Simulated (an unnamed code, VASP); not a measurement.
RbBr: VASP beside the unnamed code

POSCAR

```
RbBr
1.0
    0.0000000000      3.3743054546      3.3743054546
    3.3743054546      0.0000000000      3.3743054546
    3.3743054546      3.3743054546      0.0000000000
Rb Br
1 1
Direct
    0.0000000000      0.0000000000      0.0000000000
    0.5000000000      0.5000000000      0.5000000000
```

Contents of INCAR.step1:

```
PREC = Accurate
ENCUT = 520
EDIFF = 1E-5
ISMEAR = 0
SIGMA = 0.01
LREAL = F
LASPH = T
NELM = 100
ALGO = Normal
ISIF = 2
LWAVE = T
LCHARG = F
GGA = PE
NBANDS = 15
```

File INCAR.step2:

```
PREC = Accurate
ENCUT = 520
EDIFF = 1E-7
ISMEAR = 0
SIGMA = 0.01
LREAL = F
LASPH = T
NELM = 100
ALGO = Normal
ISIF = 2
LWAVE = F
LCHARG = F
GGA = PE
LHFCALC = T
HFSCREEN = 0.2079
PRECFOCK = Normal
ISTART = 1
NBANDS = 15
```

File KPOINTS:

```
Automatic mesh
0
Gamma
  4 4 4
```

Input for the unnamed code:

```yaml
crystal:
  lattice:
    - [0.0, 3.3743054546, 3.3743054546]
    - [3.3743054546, 0.0, 3.3743054546]
    - [3.3743054546, 3.3743054546, 0.0]
  atoms:
    - { symbol: Rb, position: [0.0, 0.0, 0.0] }
    - { symbol: Br, position: [0.5, 0.5, 0.5] }
kpoints:
  mp_grid: { grid: [4, 4, 4] }
  band_path:
    path:
      - [0.0, 0.0, 0.0]
      - [0.5, 0.0, 0.5]
      - [0.625, 0.25, 0.625]
      - [0.375, 0.375, 0.75]
      - [0.5, 0.5, 0.5]
      - [0.5, 0.25, 0.75]
    npoints: 1
hamiltonian:
  xc: hse06
scf:
  occupations: { method: fixed }
  n_extra_bands: 4
output:
  forces: true
  stress: true
  eigenvalues: true
```

Change from the starting cell: hydrostatic strain -2.5%.

Alike in both runs: task single point; functional HSE06; k mesh 4 × 4 × 4; no spin polarisation.

|  | VASP | unnamed code |
| --- | --- | --- |
| version | VASP 6.6.1 | unnamed code |
| potentials or method | VASP PAW PBE potentials, release 64 (Rb_sv, Br) | plane waves, PAW |
| plane-wave cutoff (eV) | 520 | 420 |
| occupations | gaussian, width 0.01 eV | fixed |
| valence electrons in the cell | 16 | 16 |

|  | VASP | unnamed code | unnamed code less VASP |
| --- | --- | --- | --- |
| gap on the k mesh at the Fermi level (eV) | 5.65 | 5.66 | +0.002 |
| pressure (GPa) | 1.6 | 1.6 | -0.02 |

The unnamed code's warnings: stress exchange threshold loose, stress scf threshold loose.

How long it took:

- unnamed code: 8 s of wall time on 4 threads of an Arm Neoverse V2, started by `dft run input.yaml --threads 4 --pin off --max-ram 4608MiB --backend cpu --events-out ev --progress --plain --runs-dir out`.

Each time is that of a single run on a shared host, so it is rough. A time includes anything else that the run computed. The unnamed code was a development build. These times show the scale of the cost.
